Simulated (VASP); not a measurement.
# NbH (I4/mmm) in VASP: notebook, part 2 of 2

VASP 6.6.1.

## Step 4: Relaxation of cell and atoms, r2SCAN+D4

Input file POSCAR:

```
NbH
1.0
   -1.6069640000      1.6069640000      1.9843010000
    1.6069640000     -1.6069640000      1.9843010000
    1.6069640000      1.6069640000     -1.9843010000
Nb H
1 1
Direct
    0.0000000000      0.0000000000      0.0000000000
    0.5000000000      0.5000000000      0.0000000000
```

Input file INCAR.step1:

```
ALGO = Normal ; EDIFF = 1E-5
EDIFFG = -0.005 ; ENCUT = 550
GGA = PE ; GGA_COMPAT = False
IBRION = 2 ; ISIF = 3
ISMEAR = -1 ; LASPH = True
LCHARG = False ; LREAL = False
LWAVE = True ; NELM = 120
NELMIN = 4 ; NSW = 100
PREC = Accurate ; SIGMA = 0.15
```

Input file INCAR.step2:

```
ALGO = Normal ; EDIFF = 1E-7
EDIFFG = -0.03 ; ENCUT = 550
GGA_COMPAT = False ; IBRION = 2
ISIF = 3 ; ISMEAR = -1
ISTART = 1 ; IVDW = 13
LASPH = True ; LCHARG = False
LMIXTAU = True ; LREAL = False
LWAVE = False ; METAGGA = R2SCAN
NELM = 120 ; NELMIN = 4
NSW = 80 ; PREC = Accurate
SIGMA = 0.15 ; VDW_A1 = 0.51559235
VDW_A2 = 5.77342911 ; VDW_S6 = 1.0
VDW_S8 = 0.6018749
```

Input file KPOINTS:

```
k-points
0
Gamma
  12 12 12
```

Potentials or basis: VASP PAW PBE potentials, release 64 (Nb_sv, H).

Launch:

```bash
$ cat potpaw_PBE.64/Nb_sv/POTCAR potpaw_PBE.64/H/POTCAR > POTCAR
$ cp INCAR.step1 INCAR
$ mpirun -np 1 vasp_std > vasp.out
$ cp INCAR.step2 INCAR
$ mpirun -np 1 vasp_std > vasp.out
```

OUTCAR:

```text
EDIFF = 1E-7
   EDIFFG = -0.03
   ENCUT = 550
   IBRION = 2
   ISIF = 3
   ISMEAR = -1
   ISTART = 1
   IVDW = 13
   LASPH = True
   LREAL = False
   METAGGA = R2SCAN
   NELM = 120
   NELMIN = 4
   NSW = 80
   PREC = Accurate

 ion  position               nearest neighbor table
   1  0.000  0.000  0.000-
   2  0.500  0.500  0.000-

  LATTYP: Found a body centered tetragonal cell.
 ALAT       =     3.2139280000
 C/A-ratio  =     1.2348135988

  Lattice vectors:

 A1 = (  -1.6069640000,   1.6069640000,   1.9843010000)
 A2 = (   1.6069640000,  -1.6069640000,   1.9843010000)
 A3 = (   1.6069640000,   1.6069640000,  -1.9843010000)

Analysis of symmetry for initial positions (statically):
=====================================================================
 Subroutine PRICEL returns:
 Original cell was already a primitive cell.

 Routine SETGRP: Setting up the symmetry group for a
 body centered tetragonal supercell.

 Subroutine GETGRP returns: Found 16 space group operations
 (whereof 16 operations were pure point group operations)
 out of a pool of 16 trial point group operations.

The static configuration has the point symmetry D_4h.

Analysis of symmetry for dynamics (positions and initial velocities):
=====================================================================
 Subroutine PRICEL returns:
 Original cell was already a primitive cell.

 Routine SETGRP: Setting up the symmetry group for a
 body centered tetragonal supercell.

 Subroutine GETGRP returns: Found 16 space group operations
 (whereof 16 operations were pure point group operations)
 out of a pool of 16 trial point group operations.

The dynamic configuration has the point symmetry D_4h.

 Subroutine INISYM returns: Found 16 space group operations
 (whereof 16 operations are pure point group operations),
 and found     1 'primitive' translations

----------------------------------------------------------------------------------------

                                     Primitive cell

  volume of cell :      20.4965

  direct lattice vectors                    reciprocal lattice vectors
    -1.606964000  1.606964000  1.984301000     0.000000000  0.311145738  0.251977901
     1.606964000 -1.606964000  1.984301000     0.311145738  0.000000000  0.251977901
     1.606964000  1.606964000 -1.984301000     0.311145738  0.311145738  0.000000000

  length of vectors
     3.016971504  3.016971504  3.016971504     0.400380485  0.400380485  0.440026523

  position of ions in fractional coordinates (direct lattice)
     0.000000000  0.000000000  0.000000000
     0.500000000  0.500000000  0.000000000

  ion indices of the primitive-cell ions
   primitive index   ion index
                 1           1
                 2           2

----------------------------------------------------------------------------------------

 KPOINTS: k-points

Automatic generation of k-mesh.
 Grid dimensions read from file:
 generate k-points for:   12   12   12

 Generating k-lattice:

  Cartesian coordinates                     Fractional coordinates (reciprocal lattice)
     0.000000000  0.025928812  0.020998158     0.083333333  0.000000000 -0.000000000
     0.025928812  0.000000000  0.020998158     0.000000000  0.083333333 -0.000000000
     0.025928812  0.025928812  0.000000000     0.000000000  0.000000000  0.083333333

  Length of vectors
     0.033365040  0.033365040  0.036668877

  Shift w.r.t. Gamma in fractional coordinates (k-lattice)
     0.000000000  0.000000000  0.000000000

 Subroutine IBZKPT returns following result:
 ===========================================

 Found    163 irreducible k-points:

 Following reciprocal coordinates:
            Coordinates               Weight
  0.000000  0.000000  0.000000      1.000000
  0.083333 -0.000000  0.000000      8.000000
  0.166667  0.000000 -0.000000      8.000000
  0.250000  0.000000 -0.000000      8.000000
  0.333333 -0.000000  0.000000      8.000000
  0.416667  0.000000  0.000000      8.000000
[... 16 lines left out ...]
  0.500000  0.166667  0.000000     16.000000
 -0.416667  0.166667 -0.000000     16.000000
 [... further k-points ...]
   k-points           NKPTS =    163   k-points in BZ     NKDIM =    163   number of bands    NBANDS=     11
   number of dos      NEDOS =    301   number of ions     NIONS =      2
   total plane-waves  NPLWV =  13824
   dimension x,y,z NGX =    24 NGY =   24 NGZ =   24
   dimension x,y,z NGXF=    48 NGYF=   48 NGZF=   48
   ions per type =               1   1
   NGX,Y,Z   is equivalent  to a cutoff of  13.22, 13.22, 13.22 a.u.
   NGXF,Y,Z  is equivalent  to a cutoff of  26.45, 26.45, 26.45 a.u.
 SYSTEM =  unknown system
   PREC   = accura    normal or accurate (medium, high low for compatibility)
   ISTART =      1    job   : 0-new  1-cont  2-samecut
   ICHARG =      0    charge: 1-file 2-atom 10-const
   ISPIN  =      1    spin polarized calculation?
   LNONCOLLINEAR =      F non collinear calculations
   LSORBIT =      F    spin-orbit coupling
   LASPH  =      T    aspherical Exc in radial PAW
   ENCUT  =  550.0 eV  40.42 Ry    6.36 a.u.   5.77  5.77  5.77*2*pi/ulx,y,z
   NELM   =    120;   NELMIN=  4; NELMDL=  0     # of ELM steps
   EDIFF  = 0.1E-06   stopping-criterion for ELM
   LREAL  =      F    real-space projection
   EDIFFG = -.3E-01   stopping-criterion for IOM
   NSW    =     80    number of steps for IOM
   IBRION =      2    ionic relax: 0-MD 1-quasi-New 2-CG
   NFREE  =      1    steps in history (QN), initial steepest desc. (CG)
   ISIF   =      3    stress and relaxation
   ISYM   =      2    0-nonsym 1-usesym 2-fastsym
   POTIM  = 0.5000    time-step for ionic-motion
   TEBEG  =    0.0;   TEEND  =   0.0 temperature during run
   PSTRESS=    0.0 pullay stress
   NELECT =      14.0000    total number of electrons
   NUPDOWN=      -1.0000    fix difference up-down
   EMIN   =  10.00;   EMAX   =-10.00  energy-range for DOS
   EFERMI =   0.00;   METHOD = LEGACY
   ISMEAR =    -1;   SIGMA  =   0.15  broadening in eV -4-tet -1-fermi 0-gaus
   EFERMI_NEDOS =   21; number of points for ismear=-14 and -15
   IALGO  =     38    algorithm
   IMIX   =      4    mixing-type and parameters
     AMIX     =   0.40;   BMIX     =  1.00
     AMIX_MAG =   1.60;   BMIX_MAG =  1.00
  volume/ion in A,a.u.               =      10.25        69.16
  Fermi-wavevector in a.u.,A,eV,Ry     =   1.441753  2.724518 28.281778  2.078652
  Thomas-Fermi vector in A             =   2.560350
   LORBIT       =      0    0 simple, 1 ext, 2 COOP (PROOUT), +10 PAW based schemes
   METAGGA = R2SCAN    functional components
   LHFCALC =     F    Hartree Fock is set to
   AEXX    =    0.0000 exact exchange contribution
   IVDW    =    13    specifies the selected vdW correction
   LEPSILON=     F    determine dielectric tensor
   LRPA    =     F    only Hartree local field effects (RPA)
 conjugate gradient relaxation of ions
 non-spin polarized calculation
  energy-cutoff  :      550.00
  volume of cell :       20.50
 maximum number of plane-waves:       619
   NGX = 11   NGY = 11   NGZ = 11

--------------------------------------- Ionic step        1  -------------------------------------------

 number of electron      13.9999999 magnetization

 Free energy of the ion-electron system (eV)
  ---------------------------------------------------
  ext. energy  EPLUGINS =         0.00000000
  ---------------------------------------------------
  free energy    TOTEN  =       -28.67174690 eV

  energy without entropy =      -28.61070329  energy(sigma->0) =      -28.64122510

------------------------ aborting loop because EDIFF is reached ----------------------------------------

  DFT-D4 for vdW energy calculation

  Edisp (eV):   -0.19389
[... 71 lines left out ...]
--------------------------------------- Ionic step        3  -------------------------------------------

 number of electron      13.9999999 magnetization

 Free energy of the ion-electron system (eV)
  ---------------------------------------------------
  ext. energy  EPLUGINS =         0.00000000
  ---------------------------------------------------
  free energy    TOTEN  =       -28.67547931 eV

  energy without entropy =      -28.61525653  energy(sigma->0) =      -28.64536792

 E-fermi :  11.4136     XC(G=0): -13.5875

 val. band max:       11.4046604668   @ k =  -0.1667   0.3333   0.0833
 cond. band min:      11.4200089361   @ k =  -0.0833   0.1667   0.0833
 fundamental gap:      0.0153484693
 Fermi energy:        11.4135560561

 k-point     1 :       0.0000    0.0000    0.0000
  band No.  band energies     occupation
      1     -45.5755      2.00000
      2     -20.3705      2.00000
      3     -20.3456      2.00000
      4     -20.3456      2.00000
      5       1.0815      2.00000
      6      10.5705      1.99278
      7      10.5705      1.99278
      8      12.1839      0.01170
      9      12.5109      0.00133
     10      13.5970      0.00000
     11      21.8893      0.00000
[... 309 lines left out ...]
 k-point    24 :      -0.4167    0.1667   -0.0000
  band No.  band energies     occupation
      1     -45.4168      2.00000
      2     -21.2301      2.00000
      3     -20.6298      2.00000
      4     -20.4954      2.00000
      5       4.0767      2.00000
      6       8.2444      2.00000
      7       9.8757      1.99993
      8      12.1536      0.01430
      9      14.7179      0.00000
     10      15.0468      0.00000
     11      19.0853      0.00000

 [... further k-points ...]

------------------------ aborting loop because EDIFF is reached ----------------------------------------

  DFT-D4 for vdW energy calculation

  Edisp (eV):   -0.19787
[... 25 lines left out ...]
  FREE ENERGIE OF THE ION-ELECTRON SYSTEM (eV)
  ---------------------------------------------------
  free  energy   TOTEN  =       -28.8733464792 eV

  energy  without entropy=      -28.8131237018  energy(sigma->0) =      -28.84323509

 reached required accuracy - stopping structural energy minimisation
```

Wall time 7.1 min (1 thread of AMD EPYC 9R45 (Zen 5), shared host); peak memory 0.16 GiB.

Results:

```
Free energy                           : -28.8733 eV
Relaxed volume                        : 10.00 Å³/atom
Relaxed cell                          : a = 2.992 Å, b = 2.992 Å, c = 2.992 Å, α = 115.58°, β = 115.58°, γ = 97.85°
Space group after relaxing (to 0.1 Å) : I4/mmm (No. 139)
Energy gained by relaxing             : 3.9 meV/atom
Ionic steps                           : 3
Pressure after relaxing               : 0.0 GPa
Band gap on the k mesh                : zero (bands 7 and 8 overlap by 4.38 eV)
Dispersion energy per atom            : -0.099 eV
```

Step by step:
```csv
step,energy change (eV),largest force (eV/Å),pressure (GPa),volume (Å³)
1,0.0000,0.0000,-4.76,20.50
2,-0.0028,0.0000,4.16,19.61
3,-0.0077,0.0000,0.02,19.99
```

Final structure:
```xyz
2
Lattice="-1.5947 1.5947 1.9656 1.5947 -1.5947 1.9656 1.5947 1.5947 -1.9656" Properties=species:S:1:pos:R:3 pbc="T T T"
Nb    0.0000    0.0000    0.0000
H     0.0000    0.0000    1.9656
```

Levels at points of the mesh, in eV from the Fermi level:
| k point | band 4 | band 5 | band 6 | band 7 | band 8 | band 9 | band 10 | band 11 |
| --- | --- | --- | --- | --- | --- | --- | --- | --- |
| (0.00, 0.00, 0.00) | -31.76 | -10.33 | -0.84 | -0.84 | 0.77 | 1.10 | 2.18 | 10.48 |
| (0.50, 0.00, 0.00) | -31.82 | -5.35 | -4.76 | -1.70 | 0.10 | 3.48 | 4.51 | 7.63 |
| (0.50, 0.50, 0.00) | -31.94 | -8.71 | -3.65 | 1.25 | 3.49 | 3.94 | 5.03 | 8.43 |
| (0.50, 0.50, 0.50) | -32.31 | -8.72 | -4.00 | 3.87 | 4.07 | 4.51 | 4.51 | 8.13 |

Caveat: the PAW data sets were made with another functional, which shifts forces and pressure a little.

## Step 5: Summary

```csv
level,potentials or basis,cutoff (eV),gap on the mesh (eV),pressure (GPa),relaxed volume (Å³/atom)
LDA,"VASP PAW LDA potentials, release 64 (Nb_sv, H)",500,none,0.2,9.66
r2SCAN,"VASP PAW PBE potentials, release 64 (Nb_sv, H)",550,none,0.0,10.06
r2SCAN+D4,"VASP PAW PBE potentials, release 64 (Nb_sv, H)",550,none,0.0,10.00
```

Alike in all rows: task relaxation of cell and atoms; no spin polarisation; cell relaxed; k mesh 12 × 12 × 12; smearing fermi-dirac 0.15 eV.

Caveats: the PAW data sets were made with another functional, which shifts forces and pressure a little (at least some runs).

Absolute energies hang on the potentials; compare differences alone.

The gap in the log of VASP goes by the Fermi energy; the results here count the filled bands.